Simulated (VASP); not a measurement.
**B3C2: single point with PBE**

B3C2:

```
B C
1.0
     3.26814    0.00000    0.00000
     0.00000    3.26814    0.00000
     0.00000    0.00000    3.26814
B C
3 2
Direct
  0.50000 0.00000 0.00000
  0.00000 0.50000 0.00000
  0.00000 0.00000 0.50000
  0.00000 0.00000 0.00000
  0.50000 0.50000 0.50000
```

- Program: VASP 6.6.1
- Task: single point
- Functional: PBE
- Potentials or basis: VASP PAW PBE potentials, release 64 (B, C)
- Cutoff: 600 eV
- k mesh: 12 × 12 × 12
- Occupations: gaussian, width 0.1 eV
- Spin: no spin polarisation
- Dipole correction: no
- Further INCAR settings: ALGO = Normal; EDIFF = 1e-06; NBANDS = 16

```json
{
 "Pressure": "-0.2 GPa",
 "Band gap on the k mesh": "zero (an odd number of electrons rules out a gap without spin polarisation)"
}
```

Levels at points of the mesh, in eV from the Fermi level:
| k point | band 6 | band 7 | band 8 | band 9 | band 10 | band 11 |
| --- | --- | --- | --- | --- | --- | --- |
| (0.00, 0.00, 0.00) | -2.47 | -2.47 | -0.89 | -0.89 | -0.89 | 3.68 |
| (0.50, 0.00, 0.00) | -4.50 | -3.02 | -3.02 | -0.77 | 0.29 | 3.63 |
| (0.50, 0.50, 0.00) | -1.40 | -1.40 | -0.58 | -0.47 | -0.38 | 0.14 |
| (0.50, 0.50, 0.50) | -7.75 | -7.75 | -7.75 | 5.48 | 5.48 | 6.14 |

Wall time 42 s on 1 thread of Intel Xeon 8481C (shared host), peak memory 0.18 GiB.

Caveat: an odd number of electrons without spin polarisation forces a metal; a magnetic or distorted state may lie lower.
